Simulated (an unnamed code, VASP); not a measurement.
# One calculation of Ti, two programs

The input POSCAR:

```
Ti
1.0
    0.0000000000      2.0300000000      2.0300000000
    2.0300000000      0.0000000000      2.0300000000
    2.0300000000      2.0300000000      0.0000000000
Ti
1
Direct
    0.0000000000      0.0000000000      0.0000000000
```

INCAR.step1

```
ALGO = Normal
EDIFF = 1E-5
ENCUT = 520
GGA = PE
ISIF = 2
ISMEAR = -1
LASPH = T
LCHARG = F
LREAL = F
LWAVE = T
NBANDS = 12
NELM = 60
PREC = Accurate
SIGMA = 0.05
```

INCAR.step2

```
AEXX = 0.1
ALGO = Normal
EDIFF = 1E-6
ENCUT = 520
ISIF = 2
ISMEAR = -1
ISTART = 1
LASPH = T
LCHARG = F
LHFCALC = T
LMIXTAU = T
LREAL = F
LWAVE = F
METAGGA = R2SCAN
NBANDS = 12
NELM = 60
PREC = Accurate
PRECFOCK = Normal
SIGMA = 0.05
```

File KPOINTS:

```
k-points
0
Gamma
  6 6 6
```

The input input:

```
crystal:
  lattice:
    - [0.0, 2.03, 2.03]
    - [2.03, 0.0, 2.03]
    - [2.03, 2.03, 0.0]
  atoms:
    - { symbol: Ti, position: [0.0, 0.0, 0.0] }
hamiltonian:
  xc: r2scanh
  pseudopotentials: { kind: paw }
kpoints:
  mp_grid: { grid: [6, 6, 6] }
scf:
  occupations: { method: fermi_dirac, width: 0.05 }
output:
  forces: true
  stress: true
  eigenvalues: true
  write_density: true
  write_potential: true
  elf: true
  volumetric_format: npy
```

Alike in both runs: task single point; functional r2SCANh; k mesh 6 × 6 × 6; occupations fermi-dirac, width 0.05 eV; no spin polarisation.

|  | VASP | unnamed code |
| --- | --- | --- |
| version | VASP 6.6.1 | unnamed code |
| potentials or method | VASP PAW PBE potentials, release 64 (Ti_sv) | unnamed-code PAW |
| plane-wave cutoff (eV) | 520 | 500 |
| valence electrons in the cell | 12 | 12 |

```tsv
	VASP	unnamed code	unnamed code less VASP
gap on the k mesh at the Fermi level (eV)	none	none	-
pressure (GPa)	5.0	4.7	-0.35
```

VASP's potentials were made for PBE, not for r2SCANh. A gap of «none» marks a metal or a gap that the smearing closes.

The k mesh is coarse, so the values compare programs but aren't converged.

Cost of the runs:

- unnamed code: 29 s of wall time on 1 NVIDIA H100 GPU, with 2 threads of an AMD EPYC 7R13 (Zen 3).

Each run was timed once on a shared host, so it is rough. A time includes anything else that the run computed. The unnamed code was a development build.
